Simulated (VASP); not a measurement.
# MnHg (Pm-3m) in VASP: single point with PBE

Aim: the single point of MnHg with PBE.

All numbers are computed with VASP 6.6.1; they aren't measurements. Logs are shortened: lines on timing, memory, paths and dates and some standing lists are left out, and cuts for length are marked.

## (1) The cell of the first run

The structure is cubic, space group Pm-3m (No. 221). Conventional cell: a = 3.315 Å, b = 3.315 Å, c = 3.315 Å, α = 90.00°, β = 90.00°, γ = 90.00°. Within 3.8 Å of Hg (site symmetry m-3m) lie 8 Mn at 2.87 Å and 6 Hg at 3.31 Å. Mn (site symmetry m-3m) has 8 Hg at 2.87 Å and 6 Mn at 3.31 to 3.32 Å within 3.8 Å.

## (2) Single point, PBE, collinear spin, ferromagnetic start

The input, INCAR:

```
PREC = Accurate
ENCUT = 520
EDIFF = 1E-6
ISMEAR = -1
SIGMA = 0.05
LREAL = False
LASPH = True
NELM = 150
ALGO = Fast
ISIF = 2
LWAVE = False
LCHARG = False
ISPIN = 2
MAGMOM = 0 5.5
LORBIT = 11
LMAXMIX = 4
GGA = PE
NBANDS = 24
```

The input, KPOINTS:

```
regular mesh
0
Gamma
  8 8 8
```

The input, POSCAR:

```
MnHg
1.0
    3.3150000000      0.0000000000      0.0000000000
    0.0000000000      3.3150000000      0.0000000000
    0.0000000000      0.0000000000      3.3150000000
Hg Mn
1 1
Direct
    0.0000000000      0.0000000000      0.0000000000
    0.5000000000      0.5000000000      0.5000000000
```

Potentials or basis: VASP PAW PBE potentials, release 64 (Hg, Mn_pv).

Run with:

```
$ cat potpaw_PBE.64/Hg/POTCAR potpaw_PBE.64/Mn_pv/POTCAR > POTCAR
$ mpirun -np 1 vasp_std > vasp.out
```

OUTCAR:

```text
PREC = Accurate
   ENCUT = 520
   EDIFF = 1E-6
   ISMEAR = -1
   LREAL = False
   LASPH = True
   NELM = 150
   ISIF = 2
   ISPIN = 2
   LORBIT = 11
   GGA = PE

 ion  position               nearest neighbor table
   1  0.000  0.000  0.000-   2 2.87   2 2.87   2 2.87   2 2.87   2 2.87   2 2.87   2 2.87   2 2.87

   2  0.500  0.500  0.500-   1 2.87   1 2.87   1 2.87   1 2.87   1 2.87   1 2.87   1 2.87   1 2.87

  LATTYP: Found a simple cubic cell.
 ALAT       =     3.3150000000

  Lattice vectors:

 A1 = (   3.3150000000,   0.0000000000,   0.0000000000)
 A2 = (   0.0000000000,   3.3150000000,   0.0000000000)
 A3 = (   0.0000000000,   0.0000000000,   3.3150000000)

Analysis of symmetry for initial positions (statically):
=====================================================================
 Subroutine PRICEL returns:
 Original cell was already a primitive cell.

 Routine SETGRP: Setting up the symmetry group for a
 simple cubic supercell.

 Subroutine GETGRP returns: Found 48 space group operations
 (whereof 48 operations were pure point group operations)
 out of a pool of 48 trial point group operations.

The static configuration has the point symmetry O_h .

Analysis of symmetry for dynamics (positions and initial velocities):
=====================================================================
 Subroutine PRICEL returns:
 Original cell was already a primitive cell.

 Routine SETGRP: Setting up the symmetry group for a
 simple cubic supercell.

 Subroutine GETGRP returns: Found 48 space group operations
 (whereof 48 operations were pure point group operations)
 out of a pool of 48 trial point group operations.

The dynamic configuration has the point symmetry O_h .

Analysis of structural, dynamic, and magnetic symmetry:
=====================================================================
 Subroutine PRICEL returns:
 Original cell was already a primitive cell.

 Routine SETGRP: Setting up the symmetry group for a
 simple cubic supercell.

 Subroutine GETGRP returns: Found 48 space group operations
 (whereof 48 operations were pure point group operations)
 out of a pool of 48 trial point group operations.

The overall configuration has the point symmetry O_h .

 Subroutine INISYM returns: Found 48 space group operations
 (whereof 48 operations are pure point group operations),
 and found     1 'primitive' translations

----------------------------------------------------------------------------------------

                                     Primitive cell

  volume of cell :      36.4293

  direct lattice vectors                    reciprocal lattice vectors
     3.315000000  0.000000000  0.000000000     0.301659125  0.000000000  0.000000000
     0.000000000  3.315000000  0.000000000     0.000000000  0.301659125  0.000000000
     0.000000000  0.000000000  3.315000000     0.000000000  0.000000000  0.301659125

  length of vectors
     3.315000000  3.315000000  3.315000000     0.301659125  0.301659125  0.301659125

  position of ions in fractional coordinates (direct lattice)
     0.000000000  0.000000000  0.000000000
     0.500000000  0.500000000  0.500000000

  ion indices of the primitive-cell ions
   primitive index   ion index
                 1           1
                 2           2

----------------------------------------------------------------------------------------

 KPOINTS: regular mesh

Automatic generation of k-mesh.
 Grid dimensions read from file:
 generate k-points for:    8    8    8

 Generating k-lattice:

  Cartesian coordinates                     Fractional coordinates (reciprocal lattice)
     0.037707391  0.000000000  0.000000000     0.125000000  0.000000000  0.000000000
     0.000000000  0.037707391  0.000000000     0.000000000  0.125000000  0.000000000
     0.000000000  0.000000000  0.037707391     0.000000000  0.000000000  0.125000000

  Length of vectors
     0.037707391  0.037707391  0.037707391

  Shift w.r.t. Gamma in fractional coordinates (k-lattice)
     0.000000000  0.000000000  0.000000000

 Subroutine IBZKPT returns following result:
 ===========================================

 Found     35 irreducible k-points:

 Following reciprocal coordinates:
            Coordinates               Weight
  0.000000  0.000000  0.000000      1.000000
  0.125000  0.000000  0.000000      6.000000
  0.250000  0.000000  0.000000      6.000000
  0.375000  0.000000  0.000000      6.000000
  0.500000  0.000000  0.000000      3.000000
  0.125000  0.125000  0.000000     12.000000
[... 16 lines left out ...]
  0.375000  0.375000  0.125000     24.000000
  0.500000  0.375000  0.125000     24.000000
 [... further k-points ...]
   k-points           NKPTS =     35   k-points in BZ     NKDIM =     35   number of bands    NBANDS=     24
   number of dos      NEDOS =    301   number of ions     NIONS =      2
   total plane-waves  NPLWV =  21952
   dimension x,y,z NGX =    28 NGY =   28 NGZ =   28
   dimension x,y,z NGXF=    56 NGYF=   56 NGZF=   56
   ions per type =               1   1
   NGX,Y,Z   is equivalent  to a cutoff of  14.04, 14.04, 14.04 a.u.
   NGXF,Y,Z  is equivalent  to a cutoff of  28.08, 28.08, 28.08 a.u.
 SYSTEM =  unknown system
   PREC   = accura    normal or accurate (medium, high low for compatibility)
   ISTART =      0    job   : 0-new  1-cont  2-samecut
   ICHARG =      2    charge: 1-file 2-atom 10-const
   ISPIN  =      2    spin polarized calculation?
   LNONCOLLINEAR =      F non collinear calculations
   LSORBIT =      F    spin-orbit coupling
   LASPH  =      T    aspherical Exc in radial PAW
   ENCUT  =  520.0 eV  38.22 Ry    6.18 a.u.   6.16  6.16  6.16*2*pi/ulx,y,z
   NELM   =    150;   NELMIN=  2; NELMDL= -5     # of ELM steps
   EDIFF  = 0.1E-05   stopping-criterion for ELM
   LREAL  =      F    real-space projection
   EDIFFG = 0.1E-04   stopping-criterion for IOM
   NSW    =      0    number of steps for IOM
   IBRION =     -1    ionic relax: 0-MD 1-quasi-New 2-CG
   NFREE  =      0    steps in history (QN), initial steepest desc. (CG)
   ISIF   =      2    stress and relaxation
   ISYM   =      2    0-nonsym 1-usesym 2-fastsym
   POTIM  = 0.5000    time-step for ionic-motion
   TEBEG  =    0.0;   TEEND  =   0.0 temperature during run
   PSTRESS=    0.0 pullay stress
   NELECT =      25.0000    total number of electrons
   NUPDOWN=      -1.0000    fix difference up-down
   EMIN   =  10.00;   EMAX   =-10.00  energy-range for DOS
   EFERMI =   0.00;   METHOD = LEGACY
   ISMEAR =    -1;   SIGMA  =   0.05  broadening in eV -4-tet -1-fermi 0-gaus
   EFERMI_NEDOS =   21; number of points for ismear=-14 and -15
   IALGO  =     68    algorithm
   IMIX   =      4    mixing-type and parameters
     AMIX     =   0.40;   BMIX     =  1.00
     AMIX_MAG =   1.60;   BMIX_MAG =  1.00
  volume/ion in A,a.u.               =      18.21       122.92
  Fermi-wavevector in a.u.,A,eV,Ry     =   1.444014  2.728790 28.370534  2.085175
  Thomas-Fermi vector in A             =   2.562356
   LORBIT       =     11    0 simple, 1 ext, 2 COOP (PROOUT), +10 PAW based schemes
   GGA     = PE    functional components
   LHFCALC =     F    Hartree Fock is set to
   AEXX    =    0.0000 exact exchange contribution
   IVDW    =     0    specifies the selected vdW correction
   LEPSILON=     F    determine dielectric tensor
   LRPA    =     F    only Hartree local field effects (RPA)
 spin polarized calculation
 RMM-DIIS sequential band-by-band and
  energy-cutoff  :      520.00
  volume of cell :       36.43
 maximum number of plane-waves:       992
 NGX is ok and might be reduce to    28

 number of electron      25.0000011 magnetization       3.9095440

 Free energy of the ion-electron system (eV)
  ---------------------------------------------------
  ext. energy  EPLUGINS =         0.00000000
  ---------------------------------------------------
  free energy    TOTEN  =        -8.49762914 eV

  energy without entropy =       -8.48534913  energy(sigma->0) =       -8.49148914

 E-fermi :   5.5123     XC(G=0): -11.6830

 val. band max:        5.5097431070   @ k =   0.5000   0.0000   0.0000
 cond. band min:       5.5252581184   @ k =   0.5000   0.2500   0.1250
 fundamental gap:      0.0155150115
 Fermi energy:         5.5123404766

 spin component 1

 k-point     1 :       0.0000    0.0000    0.0000
  band No.  band energies     occupation
      1     -44.6468      1.00000
      2     -44.6468      1.00000
      3     -44.6468      1.00000
      4      -4.1185      1.00000
      5      -2.7306      1.00000
      6      -2.7306      1.00000
[... 16 lines left out ...]
     23      22.5723      0.00000
     24      26.3199      0.00000

 k-point     2 :       0.1250    0.0000    0.0000
  band No.  band energies     occupation
      1     -44.6492      1.00000
      2     -44.6466      1.00000
      3     -44.6466      1.00000
      4      -3.8781      1.00000
      5      -2.6899      1.00000
      6      -2.6144      1.00000
[... 16 lines left out ...]
     23      22.4535      0.00000
     24      23.8223      0.00000

 k-point     3 :       0.2500    0.0000    0.0000
  band No.  band energies     occupation
      1     -44.6550      1.00000
      2     -44.6463      1.00000
      3     -44.6463      1.00000
      4      -3.2739      1.00000
      5      -2.5881      1.00000
      6      -2.2056      1.00000
[... 16 lines left out ...]
     23      20.9523      0.00000
     24      21.4871      0.00000
[... 514 lines left out ...]
 k-point    23 :       0.3750    0.3750    0.1250
  band No.  band energies     occupation
      1     -44.6592      1.00000
      2     -44.6590      1.00000
      3     -44.6471      1.00000
      4      -2.7141      1.00000
      5      -2.3238      1.00000
      6      -2.0685      1.00000
[... 16 lines left out ...]
     23      23.9206      0.00000
     24      25.2828      0.00000

 k-point    24 :       0.5000    0.3750    0.1250
  band No.  band energies     occupation
      1     -44.6614      1.00000
      2     -44.6589      1.00000
      3     -44.6469      1.00000
      4      -2.8019      1.00000
      5      -2.3172      1.00000
      6      -2.1240      1.00000
[... 16 lines left out ...]
     23      23.3986      0.00000
     24      25.8994      0.00000

 [... further k-points ...]

 spin component 2

 k-point     1 :       0.0000    0.0000    0.0000
  band No.  band energies     occupation
      1     -40.5963      1.00000
      2     -40.5963      1.00000
      3     -40.5963      1.00000
      4      -3.9050      1.00000
      5      -2.7139      1.00000
      6      -2.7139      1.00000
[... 16 lines left out ...]
     23      22.5917      0.00000
     24      27.2869      0.00000

 k-point     2 :       0.1250    0.0000    0.0000
  band No.  band energies     occupation
      1     -40.5993      1.00000
      2     -40.5961      1.00000
      3     -40.5961      1.00000
      4      -3.6697      1.00000
      5      -2.6829      1.00000
      6      -2.5953      1.00000
[... 16 lines left out ...]
     23      22.5875      0.00000
     24      24.4714      0.00000

 k-point     3 :       0.2500    0.0000    0.0000
  band No.  band energies     occupation
      1     -40.6065      1.00000
      2     -40.5957      1.00000
      3     -40.5957      1.00000
      4      -3.1271      1.00000
      5      -2.6062      1.00000
      6      -2.1264      1.00000
[... 16 lines left out ...]
     23      21.5611      0.00000
     24      22.2022      0.00000
[... 514 lines left out ...]
 k-point    23 :       0.3750    0.3750    0.1250
  band No.  band energies     occupation
      1     -40.6117      1.00000
      2     -40.6114      1.00000
      3     -40.5966      1.00000
      4      -2.6065      1.00000
      5      -2.3126      1.00000
      6      -1.9910      1.00000
[... 16 lines left out ...]
     23      24.2704      0.00000
     24      25.9835      0.00000

 k-point    24 :       0.5000    0.3750    0.1250
  band No.  band energies     occupation
      1     -40.6144      1.00000
      2     -40.6112      1.00000
      3     -40.5964      1.00000
      4      -2.6927      1.00000
      5      -2.2978      1.00000
      6      -2.0515      1.00000
[... 16 lines left out ...]
     23      23.9168      0.00000
     24      26.5489      0.00000

 [... further k-points ...]

------------------------ aborting loop because EDIFF is reached ----------------------------------------

  FORCE on cell =-STRESS in cart. coord.  units (eV):
  Direction    XX          YY          ZZ          XY          YZ          ZX
  --------------------------------------------------------------------------------------
  -------------------------------------------------------------------------------------
  Total        0.2242724      0.2242724      0.2242724     -0.0000000     -0.0000000      0.0000000
  in kB        9.8636099      9.8636099      9.8636099     -0.0000000     -0.0000000      0.0000000
  external PRESSURE =       9.8636099 kB  Pullay stress =       0.0000000 kB

 VOLUME and BASIS-vectors are now :
 -----------------------------------------------------------------------------
  energy-cutoff  :      520.00
  volume of cell :       36.43
      direct lattice vectors                 reciprocal lattice vectors
     3.315000000  0.000000000  0.000000000     0.301659125  0.000000000  0.000000000
     0.000000000  3.315000000  0.000000000     0.000000000  0.301659125  0.000000000
     0.000000000  0.000000000  3.315000000     0.000000000  0.000000000  0.301659125

 POSITION                                       TOTAL-FORCE (eV/Angst)
 -----------------------------------------------------------------------------------
      0.00000      0.00000      0.00000         0.000000      0.000000      0.000000
      1.65750      1.65750      1.65750         0.000000      0.000000      0.000000
 -----------------------------------------------------------------------------------
    total drift:                                0.000000      0.000000      0.000000

  FREE ENERGIE OF THE ION-ELECTRON SYSTEM (eV)
  ---------------------------------------------------
  free  energy   TOTEN  =        -8.4976291447 eV

  energy  without entropy=       -8.4853491269  energy(sigma->0) =       -8.49148914

 total charge

# of ion       s       p       d       tot
------------------------------------------
    1        0.816   0.519   9.256  10.590
    2        0.252   6.173   4.976  11.402
--------------------------------------------------
tot          1.068   6.692  14.232  21.992

 magnetization (x)

# of ion       s       p       d       tot
------------------------------------------
    1       -0.044  -0.061   0.046  -0.058
    2        0.029   0.015   3.783   3.827
--------------------------------------------------
tot         -0.015  -0.046   3.830   3.769
```

Run time: 2.1 min. Hardware: 1 thread of Intel Xeon Platinum 8259CL at 2.50GHz (Skylake/Cascade Lake), shared host; peak memory 0.2 GiB.

Results:

```
Free energy                                           : -8.4976 eV
Pressure                                              : 1.0 GPa
Net moment                                            : 3.91 μB per cell
Site moments                                          : Hg -0.06; Mn +3.83 μB
Valence electrons inside the program's atomic spheres : Hg 10.59; Mn 11.40
```

Caveat: spin-orbit coupling is left out, which moves the levels of the heavy elements.
